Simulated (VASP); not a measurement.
A run of VASP 6.6.1 is set up as follows.

Contents of POSCAR:

```
MoSeS
1.0
    3.2501245952      0.0000000000      0.0000000000
   -1.6250622976      2.8146904649      0.0000000000
    0.0000000000      0.0000000000     30.7751202832
Mo S Se
1 1 1
Direct
    0.3333333333      0.6666666667      0.2942617360
    0.6666666667      0.3333333333      0.3436289155
    0.6666666667      0.3333333333      0.2394414190
```

Contents of INCAR.step1:

```
SYSTEM = MoSeS
  PREC = Accurate
  ENCUT = 400
  EDIFF = 1E-5
  ISMEAR = 0
  SIGMA = 0.01
  LREAL = .False.
  LASPH = .True.
  NELM = 120
  ALGO = Normal
  ISIF = 2
  LWAVE = .True.
  LCHARG = .False.
  LDIPOL = .True.
  IDIPOL = 3
  DIPOL = 0.5 0.5 0.292
  GGA = PE
  NBANDS = 20
  GGA_COMPAT = .False.
  NELMDL = -8
```

INCAR.step2

```
SYSTEM = MoSeS
  PREC = Accurate
  ENCUT = 400
  EDIFF = 1E-6
  ISMEAR = 0
  SIGMA = 0.01
  LREAL = .False.
  LASPH = .True.
  NELM = 120
  ALGO = Normal
  ISIF = 2
  LWAVE = .False.
  LCHARG = .False.
  LDIPOL = .True.
  IDIPOL = 3
  DIPOL = 0.5 0.5 0.292
  GGA = PE
  LHFCALC = .True.
  HFSCREEN = 0.2079
  PRECFOCK = Normal
  ISTART = 1
  NBANDS = 20
  GGA_COMPAT = .False.
```

The input KPOINTS:

```
Automatic mesh
0
Gamma
  6 6 1
  0 0 0
```

Potentials or basis: VASP PAW PBE potentials, release 64 (Mo_sv, S, Se).

The run is started by

```bash
$ cat potpaw_PBE.64/Mo_sv/POTCAR potpaw_PBE.64/S/POTCAR potpaw_PBE.64/Se/POTCAR > POTCAR
$ cp INCAR.step1 INCAR
$ mpirun -np 1 vasp_std > vasp.out
$ cp INCAR.step2 INCAR
$ mpirun -np 1 vasp_std > vasp.out
```

**Question.** Estimate the band gap on the k mesh.

**Answer.** 2.00 eV.

**Question.** What does it give for the largest force?

**Answer.** 0.312 eV/Å.

Forces in eV/Å, atoms in the order of the input:
```
Mo   0.000  0.000  0.011
S    0.000  0.000 -0.312
Se   0.000  0.000  0.301
```

Caveat: the PAW data sets were made with another functional, which shifts forces and pressure a little.

The HSE06 single point behind this (3 atoms in its input) needed 39 min of wall time on one MPI rank of AMD EPYC 7R43 (Zen 3). The host was shared, so the time is rough.
